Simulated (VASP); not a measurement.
# W (C2/m) in VASP: single point with PBEsol

Aim: the single point of W with PBEsol.

Program: VASP 6.6.1. These are calculated values, not measurements. Logs are shortened: lines on timing, memory, paths and dates and some standing lists are left out, and cuts for length are marked.

**1. The cell of the first run**

It takes space group C2/m (No. 12, monoclinic). Conventional cell: a = 4.461 Å, b = 3.154 Å, c = 9.113 Å, α = 90.00°, β = 101.77°, γ = 90.00°. W (site symmetry m) has 7 W at 2.26 to 2.73 Å within 3.0 Å. W (site symmetry m) has 14 W at 2.73 to 3.15 Å within 3.6 Å.

**2. Single point, PBEsol (the part above a cut slid along it)**

Contents of INCAR:

```
  PREC = Accurate
  ENCUT = 520
  EDIFF = 1E-7
  ISMEAR = 0
  SIGMA = 0.15
  LREAL = F
  LASPH = T
  NELM = 100
  ALGO = Fast
  ISIF = 2
  LWAVE = F
  LCHARG = T
  GGA = PS
  LVHAR = T
  NBANDS = 36
  KPAR = 4
```

Contents of KPOINTS:

```
regular mesh
0
Gamma
  23 23 7
```

Contents of POSCAR:

```
W
1.0
   -1.5771801388      1.5771801388     -1.5771801388
   -1.5771801388     -1.5771801388      1.5771801388
    0.0000000000      7.6231424827      4.9942986273
W
4
Direct
   -0.3646125000      0.3646125000      0.8750000000
    0.4479125000      0.5520875000      0.1250000000
   -0.1562625000      0.1562625000      0.3750000000
    0.2395625000      0.7604375000      0.6250000000
```

Potentials or basis: VASP PAW PBE potentials, release 64 (W_sv).

Run with:

```
> cat potpaw_PBE.64/W_sv/POTCAR > POTCAR
> mpirun -np 4 vasp_std > vasp.out
```

OUTCAR:

```text
PREC = Accurate
   ENCUT = 520
   EDIFF = 1E-7
   ISMEAR = 0
   LREAL = F
   LASPH = T
   NELM = 100
   ISIF = 2
   GGA = PS

 ion  position               nearest neighbor table
   1  0.635  0.365  0.875-   2 2.26   4 2.73   4 2.73   4 3.15   4 3.15   2 3.30   2 3.30
   2  0.448  0.552  0.125-   1 2.26   3 2.73   3 2.73   3 3.15   3 3.15   1 3.30   1 3.30
   3  0.844  0.156  0.375-   2 2.73   4 2.73   2 2.73   4 2.73   2 3.15   4 3.15   4 3.15   2 3.15

   4  0.240  0.760  0.625-   3 2.73   1 2.73   3 2.73   1 2.73   1 3.15   3 3.15   3 3.15   1 3.15

  LATTYP: Found a base centered monoclinic cell.
 ALAT       =     4.4609390852
 B/A-ratio  =     0.7071067812
 C/A-ratio  =     2.0429485774
 COS(beta)  =    -0.2039698917

  Lattice vectors:

 A1 = (  -1.5771801388,  -1.5771801388,   1.5771801388)
 A2 = (   1.5771801388,  -1.5771801388,   1.5771801388)
 A3 = (   0.0000000000,   7.6231424827,   4.9942986273)

Analysis of symmetry for initial positions (statically):
=====================================================================
 Subroutine PRICEL returns:
 Original cell was already a primitive cell.

 Routine SETGRP: Setting up the symmetry group for a
 base centered monoclinic supercell.

 Subroutine GETGRP returns: Found  4 space group operations
 (whereof  2 operations were pure point group operations)
 out of a pool of  4 trial point group operations.

The static configuration has the point symmetry C_1h.
 The point group associated with its full space group is C_2h.

Analysis of symmetry for dynamics (positions and initial velocities):
=====================================================================
 Subroutine PRICEL returns:
 Original cell was already a primitive cell.

 Routine SETGRP: Setting up the symmetry group for a
 base centered monoclinic supercell.

 Subroutine GETGRP returns: Found  4 space group operations
 (whereof  2 operations were pure point group operations)
 out of a pool of  4 trial point group operations.

The dynamic configuration has the point symmetry C_1h.
 The point group associated with its full space group is C_2h.

 Subroutine INISYM returns: Found  4 space group operations
 (whereof  2 operations are pure point group operations),
 and found     1 'primitive' translations

----------------------------------------------------------------------------------------

                                     Primitive cell

  volume of cell :      62.7717

  direct lattice vectors                    reciprocal lattice vectors
    -1.577180139  1.577180139 -1.577180139    -0.317021492  0.125485032 -0.191536460
    -1.577180139 -1.577180139  1.577180139    -0.317021492 -0.125485032  0.191536460
     0.000000000  7.623142483  4.994298627     0.000000000  0.079255373  0.079255373

  length of vectors
     2.731756133  2.731756133  9.113469158     0.391069476  0.391069476  0.112084023

  position of ions in fractional coordinates (direct lattice)
     0.635387500  0.364612500  0.875000000
     0.447912500  0.552087500  0.125000000
     0.843737500  0.156262500  0.375000000
     0.239562500  0.760437500  0.625000000

  ion indices of the primitive-cell ions
   primitive index   ion index
                 1           1
                 2           2
                 3           3
                 4           4

----------------------------------------------------------------------------------------

 KPOINTS: regular mesh

Automatic generation of k-mesh.
 Grid dimensions read from file:
 generate k-points for:   23   23    7

 Generating k-lattice:

  Cartesian coordinates                     Fractional coordinates (reciprocal lattice)
    -0.013783543  0.005455871 -0.008327672     0.043478261  0.000000000  0.000000000
    -0.013783543 -0.005455871  0.008327672     0.000000000  0.043478261  0.000000000
     0.000000000  0.011322196  0.011322196     0.000000000  0.000000000  0.142857143

  Length of vectors
     0.017003021  0.017003021  0.016012003

  Shift w.r.t. Gamma in fractional coordinates (k-lattice)
     0.000000000  0.000000000  0.000000000

 Subroutine IBZKPT returns following result:
 ===========================================

 Found    972 irreducible k-points:

 Following reciprocal coordinates:
            Coordinates               Weight
  0.000000  0.000000  0.000000      1.000000
  0.043478  0.000000 -0.000000      4.000000
  0.086957 -0.000000  0.000000      4.000000
  0.130435 -0.000000 -0.000000      4.000000
  0.173913 -0.000000 -0.000000      4.000000
  0.217391  0.000000 -0.000000      4.000000
[... 16 lines left out ...]
  0.478261  0.043478  0.000000      4.000000
 -0.478261  0.043478 -0.000000      4.000000
 [... further k-points ...]
   k-points           NKPTS =    972   k-points in BZ     NKDIM =    972   number of bands    NBANDS=     36
   number of dos      NEDOS =    301   number of ions     NIONS =      4
   total plane-waves  NPLWV =  28000
   dimension x,y,z NGX =    20 NGY =   20 NGZ =   70
   dimension x,y,z NGXF=    40 NGYF=   40 NGZF=  140
   ions per type =               4
   NGX,Y,Z   is equivalent  to a cutoff of  12.17, 12.17, 12.77 a.u.
   NGXF,Y,Z  is equivalent  to a cutoff of  24.34, 24.34, 25.54 a.u.
 SYSTEM =  unknown system
   PREC   = accura    normal or accurate (medium, high low for compatibility)
   ISTART =      0    job   : 0-new  1-cont  2-samecut
   ICHARG =      2    charge: 1-file 2-atom 10-const
   ISPIN  =      1    spin polarized calculation?
   LNONCOLLINEAR =      F non collinear calculations
   LSORBIT =      F    spin-orbit coupling
   LASPH  =      T    aspherical Exc in radial PAW
   ENCUT  =  520.0 eV  38.22 Ry    6.18 a.u.   5.08  5.08 16.95*2*pi/ulx,y,z
   NELM   =    100;   NELMIN=  2; NELMDL= -5     # of ELM steps
   EDIFF  = 0.1E-06   stopping-criterion for ELM
   LREAL  =      F    real-space projection
   EDIFFG = 0.1E-05   stopping-criterion for IOM
   NSW    =      0    number of steps for IOM
   IBRION =     -1    ionic relax: 0-MD 1-quasi-New 2-CG
   NFREE  =      0    steps in history (QN), initial steepest desc. (CG)
   ISIF   =      2    stress and relaxation
   ISYM   =      2    0-nonsym 1-usesym 2-fastsym
   POTIM  = 0.5000    time-step for ionic-motion
   TEBEG  =    0.0;   TEEND  =   0.0 temperature during run
   PSTRESS=    0.0 pullay stress
   NELECT =      56.0000    total number of electrons
   NUPDOWN=      -1.0000    fix difference up-down
   EMIN   =  10.00;   EMAX   =-10.00  energy-range for DOS
   EFERMI =   0.00;   METHOD = LEGACY
   ISMEAR =     0;   SIGMA  =   0.15  broadening in eV -4-tet -1-fermi 0-gaus
   EFERMI_NEDOS =   21; number of points for ismear=-14 and -15
   IALGO  =     68    algorithm
   IMIX   =      4    mixing-type and parameters
     AMIX     =   0.40;   BMIX     =  1.00
     AMIX_MAG =   1.60;   BMIX_MAG =  1.00
  volume/ion in A,a.u.               =      15.69       105.90
  Fermi-wavevector in a.u.,A,eV,Ry     =   1.575976  2.978162 33.792787  2.483700
  Thomas-Fermi vector in A             =   2.676879
   LORBIT       =      0    0 simple, 1 ext, 2 COOP (PROOUT), +10 PAW based schemes
   GGA     = PS    functional components
   LHFCALC =     F    Hartree Fock is set to
   AEXX    =    0.0000 exact exchange contribution
   IVDW    =     0    specifies the selected vdW correction
   LEPSILON=     F    determine dielectric tensor
   LRPA    =     F    only Hartree local field effects (RPA)
 non-spin polarized calculation
 RMM-DIIS sequential band-by-band and
 Gauss-broadening in eV      SIGMA  =   0.15
  energy-cutoff  :      520.00
  volume of cell :       62.77
 maximum number of plane-waves:      1714
   NGX = 11   NGY = 11   NGZ = 33

 number of electron      56.0000001 magnetization

 Free energy of the ion-electron system (eV)
  ---------------------------------------------------
  ext. energy  EPLUGINS =         0.00000000
  ---------------------------------------------------
  free energy    TOTEN  =       -53.17936207 eV

  energy without entropy =      -53.15358596  energy(sigma->0) =      -53.16647402

 E-fermi :  11.3393     XC(G=0): -13.7760

 val. band max:       11.3389206616   @ k =  -0.4348   0.3043   0.0000
 cond. band min:      11.3415416860   @ k =   0.1739   0.1304  -0.0000
 fundamental gap:      0.0026210244
 Fermi energy:        11.3393408371

 k-point     1 :       0.0000    0.0000    0.0000
  band No.  band energies     occupation
      1     -62.7198      2.00000
      2     -62.6435      2.00000
      3     -62.5887      2.00000
      4     -62.3240      2.00000
      5     -28.0966      2.00000
      6     -27.1889      2.00000
[... 28 lines left out ...]
     35      13.7326      0.00000
     36      13.7867      0.00000

 k-point     2 :       0.0435    0.0000   -0.0000
  band No.  band energies     occupation
      1     -62.7180      2.00000
      2     -62.6426      2.00000
      3     -62.5874      2.00000
      4     -62.3228      2.00000
      5     -28.0919      2.00000
      6     -27.1916      2.00000
[... 28 lines left out ...]
     35      13.6727      0.00000
     36      13.8341      0.00000

 k-point     3 :       0.0870   -0.0000    0.0000
  band No.  band energies     occupation
      1     -62.7127      2.00000
      2     -62.6397      2.00000
      3     -62.5837      2.00000
      4     -62.3193      2.00000
      5     -28.0781      2.00000
      6     -27.1994      2.00000
[... 28 lines left out ...]
     35      13.5995      0.00000
     36      13.8876      0.00000
[... 742 lines left out ...]
 k-point    23 :       0.4783    0.0435    0.0000
  band No.  band energies     occupation
      1     -62.6043      2.00000
      2     -62.6021      2.00000
      3     -62.5239      2.00000
      4     -62.2582      2.00000
      5     -27.9345      2.00000
      6     -27.5429      2.00000
[... 28 lines left out ...]
     35      15.2019      0.00000
     36      15.2403      0.00000

 k-point    24 :      -0.4783    0.0435   -0.0000
  band No.  band energies     occupation
      1     -62.6097      2.00000
      2     -62.5979      2.00000
      3     -62.5238      2.00000
      4     -62.2585      2.00000
      5     -27.9345      2.00000
      6     -27.5370      2.00000
[... 28 lines left out ...]
     35      15.1751      0.00000
     36      15.3898      0.00000

 [... further k-points ...]

------------------------ aborting loop because EDIFF is reached ----------------------------------------

  FORCE on cell =-STRESS in cart. coord.  units (eV):
  Direction    XX          YY          ZZ          XY          YZ          ZX
  --------------------------------------------------------------------------------------
  -------------------------------------------------------------------------------------
  Total       -0.0860864      2.5780863     11.2820708      0.0000000      4.7502115      0.0000000
  in kB       -2.1972582     65.8027668    287.9622271      0.0000000    121.2438309      0.0000000
  external PRESSURE =     117.1892452 kB  Pullay stress =       0.0000000 kB

 VOLUME and BASIS-vectors are now :
 -----------------------------------------------------------------------------
  energy-cutoff  :      520.00
  volume of cell :       62.77
      direct lattice vectors                 reciprocal lattice vectors
    -1.577180139  1.577180139 -1.577180139    -0.317021492  0.125485032 -0.191536460
    -1.577180139 -1.577180139  1.577180139    -0.317021492 -0.125485032  0.191536460
     0.000000000  7.623142483  4.994298627     0.000000000  0.079255373  0.079255373

 POSITION                                       TOTAL-FORCE (eV/Angst)
 -----------------------------------------------------------------------------------
     -1.57718      7.09731      3.94295         0.000000     -2.157850     -4.811925
     -1.57718      0.78859      0.78859         0.000000      2.157850      4.811925
     -1.57718      3.94295      0.78859         0.000000      0.273399      0.287974
     -1.57718      3.94295      3.94295         0.000000     -0.273399     -0.287974
 -----------------------------------------------------------------------------------
    total drift:                               -0.000000      0.000002     -0.000019

  FREE ENERGIE OF THE ION-ELECTRON SYSTEM (eV)
  ---------------------------------------------------
  free  energy   TOTEN  =       -53.1793620711 eV

  energy  without entropy=      -53.1535859640  energy(sigma->0) =      -53.16647402
```

Run time: 22 min. Hardware: 4 MPI ranks of Oxide Virtual Turin-like, shared host; peak memory 1.4 GiB.

Results:

* Free energy: -53.1794 eV
* Pressure: 11.7 GPa
* Largest force: 5.274 eV/Å
* Band gap on the k mesh: zero (bands 28 and 29 overlap by 2.27 eV)

Forces in eV/Å, atoms in the order of the input:
```
W    0.000 -2.158 -4.812
W    0.000  2.158  4.812
W    0.000  0.273  0.288
W    0.000 -0.273 -0.288
```

Caveat: the cell differs from its parent crystal (the part above a cut slid along it); the stress differs along the axes, from -0 to 29 GPa; the PAW data sets were made with another functional, which shifts forces and pressure a little; spin-orbit coupling is left out, which moves the levels of the heavy elements.
